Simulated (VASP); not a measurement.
# Ta3Ru (Fm-3m) in VASP: notebook

The runs below take Ta3Ru through relaxation of cell and atoms, single point, with LDA.

Program: VASP 6.6.1. These are calculated values, not measurements. Logs are shortened: lines on timing, memory, paths and dates and some standing lists are left out, and cuts for length are marked.

## 1. The cell of the first run

Symmetry: Fm-3m, No. 225, cubic system. The conventional cell has a = 6.437 Å, b = 6.437 Å, c = 6.437 Å, α = 90.00°, β = 90.00°, γ = 90.00°. Within 3.7 Å of Ta (site symmetry -43m) lie 10 Ta at 2.79 to 3.22 Å and 4 Ru at 2.79 Å. Ta (site symmetry m-3m) has 8 Ta at 2.79 Å and 6 Ru at 3.22 Å within 3.7 Å. Ru (site symmetry m-3m) has 14 Ta at 2.79 to 3.22 Å within 3.7 Å.

## 2. Relaxation of cell and atoms, LDA, target pressure 5 GPa, at which the enthalpy is minimised

File INCAR:

```
PREC = Accurate
ENCUT = 500
EDIFF = 1E-7
ISMEAR = -1
SIGMA = 0.1
LREAL = False
LASPH = True
NELM = 120
ALGO = Normal
ISIF = 3
LWAVE = False
LCHARG = False
IBRION = 2
NSW = 80
EDIFFG = -0.02
PSTRESS = 50.0
GGA_COMPAT = False
NELMIN = 4
```

File KPOINTS:

```
Automatic mesh
0
Gamma
  6 6 6
```

File POSCAR:

```
Ta3Ru
1.0
    0.0000000000      3.2182870000      3.2182870000
    3.2182870000      0.0000000000      3.2182870000
    3.2182870000      3.2182870000      0.0000000000
Ta Ru
3 1
Direct
    0.2500000000      0.2500000000      0.2500000000
    0.7500000000      0.7500000000      0.7500000000
    0.5000000000      0.5000000000      0.5000000000
    0.0000000000      0.0000000000      0.0000000000
```

Potentials or basis: VASP PAW LDA potentials, release 64 (Ta_pv, Ru_pv).

The run is started by

```sh
$ cat potpaw_LDA.64/Ta_pv/POTCAR potpaw_LDA.64/Ru_pv/POTCAR > POTCAR
$ mpirun -np 1 vasp_std > vasp.out
```

OUTCAR:

```text
PREC = Accurate
   ENCUT = 500
   EDIFF = 1E-7
   ISMEAR = -1
   LREAL = False
   LASPH = True
   NELM = 120
   ISIF = 3
   IBRION = 2
   NSW = 80
   EDIFFG = -0.02
   PSTRESS = 50.0
   NELMIN = 4

 ion  position               nearest neighbor table
   1  0.250  0.250  0.250-   4 2.79   4 2.79   4 2.79   3 2.79   4 2.79   3 2.79   3 2.79   3 2.79
                             2 3.22   2 3.22   2 3.22   2 3.22   2 3.22   2 3.22
   2  0.750  0.750  0.750-   3 2.79   3 2.79   3 2.79   3 2.79   4 2.79   4 2.79   4 2.79   4 2.79
                             1 3.22   1 3.22   1 3.22   1 3.22   1 3.22   1 3.22
   3  0.500  0.500  0.500-   1 2.79   1 2.79   1 2.79   1 2.79   2 2.79   2 2.79   2 2.79   2 2.79
                             4 3.22   4 3.22   4 3.22   4 3.22   4 3.22   4 3.22
   4  0.000  0.000  0.000-   2 2.79   2 2.79   2 2.79   1 2.79   2 2.79   1 2.79   1 2.79   1 2.79
                             3 3.22   3 3.22   3 3.22   3 3.22   3 3.22   3 3.22

  LATTYP: Found a face centered cubic cell.
 ALAT       =     6.4365740000

  Lattice vectors:

 A1 = (   0.0000000000,   3.2182870000,   3.2182870000)
 A2 = (   3.2182870000,   0.0000000000,   3.2182870000)
 A3 = (   3.2182870000,   3.2182870000,   0.0000000000)

Analysis of symmetry for initial positions (statically):
=====================================================================
 Subroutine PRICEL returns:
 Original cell was already a primitive cell.

 Routine SETGRP: Setting up the symmetry group for a
 face centered cubic supercell.

 Subroutine GETGRP returns: Found 48 space group operations
 (whereof 48 operations were pure point group operations)
 out of a pool of 48 trial point group operations.

The static configuration has the point symmetry O_h .

Analysis of symmetry for dynamics (positions and initial velocities):
=====================================================================
 Subroutine PRICEL returns:
 Original cell was already a primitive cell.

 Routine SETGRP: Setting up the symmetry group for a
 face centered cubic supercell.

 Subroutine GETGRP returns: Found 48 space group operations
 (whereof 48 operations were pure point group operations)
 out of a pool of 48 trial point group operations.

The dynamic configuration has the point symmetry O_h .

 Subroutine INISYM returns: Found 48 space group operations
 (whereof 48 operations are pure point group operations),
 and found     1 'primitive' translations

----------------------------------------------------------------------------------------

                                     Primitive cell

  volume of cell :      66.6660

  direct lattice vectors                    reciprocal lattice vectors
     0.000000000  3.218287000  3.218287000    -0.155362154  0.155362154  0.155362154
     3.218287000  0.000000000  3.218287000     0.155362154 -0.155362154  0.155362154
     3.218287000  3.218287000  0.000000000     0.155362154  0.155362154 -0.155362154

  length of vectors
     4.551345123  4.551345123  4.551345123     0.269095144  0.269095144  0.269095144

  position of ions in fractional coordinates (direct lattice)
     0.250000000  0.250000000  0.250000000
     0.750000000  0.750000000  0.750000000
     0.500000000  0.500000000  0.500000000
     0.000000000  0.000000000  0.000000000

  ion indices of the primitive-cell ions
   primitive index   ion index
                 1           1
                 2           2
                 3           3
                 4           4

----------------------------------------------------------------------------------------

 KPOINTS: Automatic mesh

Automatic generation of k-mesh.
 Grid dimensions read from file:
 generate k-points for:    6    6    6

 Generating k-lattice:

  Cartesian coordinates                     Fractional coordinates (reciprocal lattice)
    -0.025893692  0.025893692  0.025893692     0.166666667  0.000000000  0.000000000
     0.025893692 -0.025893692  0.025893692     0.000000000  0.166666667  0.000000000
     0.025893692  0.025893692 -0.025893692     0.000000000  0.000000000  0.166666667

  Length of vectors
     0.044849191  0.044849191  0.044849191

  Shift w.r.t. Gamma in fractional coordinates (k-lattice)
     0.000000000  0.000000000  0.000000000

 Subroutine IBZKPT returns following result:
 ===========================================

 Found     16 irreducible k-points:

 Following reciprocal coordinates:
            Coordinates               Weight
  0.000000  0.000000  0.000000      1.000000
  0.166667  0.000000  0.000000      8.000000
  0.333333  0.000000  0.000000      8.000000
  0.500000  0.000000  0.000000      4.000000
  0.166667  0.166667  0.000000      6.000000
  0.333333  0.166667  0.000000     24.000000
[... 8 lines left out ...]
 -0.333333  0.333333  0.166667     24.000000
 -0.333333  0.500000  0.166667     12.000000
   k-points           NKPTS =     16   k-points in BZ     NKDIM =     16   number of bands    NBANDS=     28
   number of dos      NEDOS =    301   number of ions     NIONS =      4
   total plane-waves  NPLWV =  46656
   dimension x,y,z NGX =    36 NGY =   36 NGZ =   36
   dimension x,y,z NGXF=    72 NGYF=   72 NGZF=   72
   ions per type =               3   1
   NGX,Y,Z   is equivalent  to a cutoff of  13.15, 13.15, 13.15 a.u.
   NGXF,Y,Z  is equivalent  to a cutoff of  26.30, 26.30, 26.30 a.u.
 SYSTEM =  unknown system
   PREC   = accura    normal or accurate (medium, high low for compatibility)
   ISTART =      0    job   : 0-new  1-cont  2-samecut
   ICHARG =      2    charge: 1-file 2-atom 10-const
   ISPIN  =      1    spin polarized calculation?
   LNONCOLLINEAR =      F non collinear calculations
   LSORBIT =      F    spin-orbit coupling
   LASPH  =      T    aspherical Exc in radial PAW
   ENCUT  =  500.0 eV  36.75 Ry    6.06 a.u.   8.30  8.30  8.30*2*pi/ulx,y,z
   NELM   =    120;   NELMIN=  4; NELMDL= -5     # of ELM steps
   EDIFF  = 0.1E-06   stopping-criterion for ELM
   LREAL  =      F    real-space projection
   EDIFFG = -.2E-01   stopping-criterion for IOM
   NSW    =     80    number of steps for IOM
   IBRION =      2    ionic relax: 0-MD 1-quasi-New 2-CG
   NFREE  =      1    steps in history (QN), initial steepest desc. (CG)
   ISIF   =      3    stress and relaxation
   ISYM   =      2    0-nonsym 1-usesym 2-fastsym
   POTIM  = 0.5000    time-step for ionic-motion
   TEBEG  =    0.0;   TEEND  =   0.0 temperature during run
   PSTRESS=   50.0 pullay stress
   NELECT =      47.0000    total number of electrons
   NUPDOWN=      -1.0000    fix difference up-down
   EMIN   =  10.00;   EMAX   =-10.00  energy-range for DOS
   EFERMI =   0.00;   METHOD = LEGACY
   ISMEAR =    -1;   SIGMA  =   0.10  broadening in eV -4-tet -1-fermi 0-gaus
   EFERMI_NEDOS =   21; number of points for ismear=-14 and -15
   IALGO  =     38    algorithm
   IMIX   =      4    mixing-type and parameters
     AMIX     =   0.40;   BMIX     =  1.00
     AMIX_MAG =   1.60;   BMIX_MAG =  1.00
  volume/ion in A,a.u.               =      16.67       112.47
  Fermi-wavevector in a.u.,A,eV,Ry     =   1.457044  2.753414 28.884860  2.122977
  Thomas-Fermi vector in A             =   2.573891
   LORBIT       =      0    0 simple, 1 ext, 2 COOP (PROOUT), +10 PAW based schemes
   GGA     = CA    functional components
   LHFCALC =     F    Hartree Fock is set to
   AEXX    =    0.0000 exact exchange contribution
   IVDW    =     0    specifies the selected vdW correction
   LEPSILON=     F    determine dielectric tensor
   LRPA    =     F    only Hartree local field effects (RPA)
 conjugate gradient relaxation of ions
 non-spin polarized calculation
  energy-cutoff  :      500.00
  volume of cell :       66.67
 maximum number of plane-waves:      1711
 NGX is ok and might be reduce to    36

--------------------------------------- Ionic step        1  -------------------------------------------

 number of electron      46.9999999 magnetization

 Free energy of the ion-electron system (eV)
  ---------------------------------------------------
  ext. energy  EPLUGINS =         0.00000000
  ---------------------------------------------------
  free energy    TOTEN  =       -50.01291178 eV

  energy without entropy =      -49.93826634  energy(sigma->0) =      -49.97558906

------------------------ aborting loop because EDIFF is reached ----------------------------------------

  FORCE on cell =-STRESS in cart. coord.  units (eV):
  Direction    XX          YY          ZZ          XY          YZ          ZX
  --------------------------------------------------------------------------------------
  -------------------------------------------------------------------------------------
  Total       -3.8764588     -3.8764588     -3.8764588      0.0000000      0.0000000     -0.0000000
  in kB      -93.1625675    -93.1625675    -93.1625675      0.0000000      0.0000000     -0.0000000
  external PRESSURE =    -143.1625675 kB  Pullay stress =      50.0000000 kB

 VOLUME and BASIS-vectors are now :
 -----------------------------------------------------------------------------
  energy-cutoff  :      500.00
  volume of cell :       66.67
      direct lattice vectors                 reciprocal lattice vectors
     0.000000000  3.218287000  3.218287000    -0.155362154  0.155362154  0.155362154
     3.218287000  0.000000000  3.218287000     0.155362154 -0.155362154  0.155362154
     3.218287000  3.218287000  0.000000000     0.155362154  0.155362154 -0.155362154
[... 130 lines left out ...]
  FREE ENERGIE OF THE ION-ELECTRON SYSTEM (eV)
  ---------------------------------------------------
  free  energy   TOTEN  =       -50.0739697795 eV

  energy  without entropy=      -50.0102331673  energy(sigma->0) =      -50.04210147

  enthalpy is  TOTEN    =       -48.1101737707 eV   P V=        1.9637960088

--------------------------------------- Ionic step        5  -------------------------------------------

 number of electron      47.0000001 magnetization

 Free energy of the ion-electron system (eV)
  ---------------------------------------------------
  ext. energy  EPLUGINS =         0.00000000
  ---------------------------------------------------
  free energy    TOTEN  =       -50.07170030 eV

  energy without entropy =      -50.00815256  energy(sigma->0) =      -50.03992643

 E-fermi :   7.8573     XC(G=0): -13.5132

 val. band max:        7.8043429342   @ k =   0.5000   0.3333   0.1667
 cond. band min:       7.9255594941   @ k =   0.3333   0.3333   0.0000
 fundamental gap:      0.1212165598
 Fermi energy:         7.8572781023

 k-point     1 :       0.0000    0.0000    0.0000
  band No.  band energies     occupation
      1     -34.8035      2.00000
      2     -34.8035      2.00000
      3     -34.8035      2.00000
      4     -26.1274      2.00000
      5     -26.1274      2.00000
      6     -26.1274      2.00000
[... 20 lines left out ...]
     27      12.5816      0.00000
[... 486 lines left out ...]
 POSITION                                       TOTAL-FORCE (eV/Angst)
 -----------------------------------------------------------------------------------
      1.57787      1.57787      1.57787         0.000000      0.000000     -0.000000
      4.73360      4.73360      4.73360         0.000000     -0.000000      0.000000
      3.15573      3.15573      3.15573        -0.000000      0.000000     -0.000000
      0.00000      0.00000      0.00000        -0.000000      0.000000     -0.000000
 -----------------------------------------------------------------------------------
    total drift:                                0.000000      0.000000      0.000000

  FREE ENERGIE OF THE ION-ELECTRON SYSTEM (eV)
  ---------------------------------------------------
  free  energy   TOTEN  =       -50.0717002987 eV

  energy  without entropy=      -50.0081525550  energy(sigma->0) =      -50.03992643

  enthalpy is  TOTEN    =       -48.1101923470 eV   P V=        1.9615079516

 reached required accuracy - stopping structural energy minimisation
```

Wall time 84 s (1 thread of Intel Xeon 8481C, shared host); peak memory 0.2 GiB.

Results:

- Free energy: -50.0717 eV
- Relaxed volume: 15.71 Å³/atom
- Relaxed cell: a = 4.463 Å, b = 4.463 Å, c = 4.463 Å, α = 60.00°, β = 60.00°, γ = 60.00°
- Space group after relaxing (to 0.1 Å): Fm-3m (No. 225)
- Energy change on relaxing (the run minimises the enthalpy): -14.7 meV/atom
- Ionic steps: 5
- Pressure after relaxing: 5.1 GPa
- Band gap on the k mesh: zero (an odd number of electrons rules out a gap without spin polarisation)

The path:
| step | energy change (eV) | largest force (eV/Å) | pressure (GPa) | volume (Å³) |
| --- | --- | --- | --- | --- |
| 1 | 0.0000 | 0.0000 | -9.32 | 66.67 |
| 2 | 1.9057 | 0.0000 | 69.12 | 53.30 |
| 3 | -0.0666 | 0.0000 | 3.91 | 63.13 |
| 4 | -0.0611 | 0.0000 | 4.79 | 62.93 |
| 5 | -0.0588 | 0.0000 | 5.11 | 62.85 |

Final structure:
```xyz
4
Lattice="0.0000 3.1557 3.1557 3.1557 0.0000 3.1557 3.1557 3.1557 0.0000" Properties=species:S:1:pos:R:3 pbc="T T T"
Ta    1.5779    1.5779    1.5779
Ta    4.7336    4.7336    4.7336
Ta    3.1557    3.1557    3.1557
Ru    0.0000    0.0000    0.0000
```

Caveat: the cell is relaxed towards a set pressure, so the run minimises the enthalpy, not the energy; spin-orbit coupling is left out, which moves the levels of the heavy elements.

## 3. Single point, LDA

This run uses another cell than the first one, of 15.66 Å³/atom.

File INCAR:

```
ALGO     = Normal         # electronic algorithm
EDIFF    = 1E-6           # SCF threshold, eV
ENCUT    = 500            # plane-wave cutoff, eV
GGA_COMPAT= False        
ISIF     = 2              # what is computed and relaxed
ISMEAR   = -1             # smearing method
LASPH    = True           # aspherical terms in the spheres
LCHARG   = False          # write CHGCAR
LREAL    = False          # projectors in reciprocal space
LWAVE    = False          # write WAVECAR
NBANDS   = 32             # bands
NELM     = 120            # most SCF steps
PREC     = Accurate       # precision mode
SIGMA    = 0.1            # smearing width, eV
```

File KPOINTS:

```
k-points
0
Gamma
  6 6 6
```

File POSCAR:

```
Ta3Ru
1.0
    0.0000000000      3.1520169754      3.1520169754
    3.1520169754      0.0000000000      3.1520169754
    3.1520169754      3.1520169754      0.0000000000
Ta Ru
3 1
Direct
    0.2500000000      0.2500000000      0.2500000000
    0.7500000000      0.7500000000      0.7500000000
    0.5000000000      0.5000000000      0.5000000000
    0.0000000000      0.0000000000      0.0000000000
```

Potentials or basis: VASP PAW LDA potentials, release 64 (Ta_pv, Ru_pv).

The run is started by

```sh
$ cat potpaw_LDA.64/Ta_pv/POTCAR potpaw_LDA.64/Ru_pv/POTCAR > POTCAR
$ mpirun -np 1 vasp_std > vasp.out
```

Run time: 30 s. Hardware: 1 thread of Intel Xeon 8481C, shared host; peak memory 0.18 GiB.

Results (log left out):

* Free energy: -50.0621 eV
* Pressure: 6.1 GPa
* Band gap on the k mesh: zero (an odd number of electrons rules out a gap without spin polarisation)

Levels at points of the mesh, in eV from the Fermi level:
```tsv
k point	band 20	band 21	band 22	band 23	band 24	band 25	band 26	band 27	band 28	band 29
(0.00, 0.00, 0.00)	-1.95	-1.95	-0.25	-0.25	-0.25	1.02	1.02	4.74	4.74	5.29
(0.50, 0.00, 0.00)	-2.49	-2.49	-2.08	-1.67	-1.67	1.77	1.77	2.81	2.81	3.41
(0.50, 0.50, 0.00)	-1.76	-0.29	-0.29	0.39	0.77	0.77	0.97	1.88	1.88	2.90
```

Caveat: the cell stands under pressure; spin-orbit coupling is left out, which moves the levels of the heavy elements.

The gap in the log of VASP goes by the Fermi energy; the results here count the filled bands.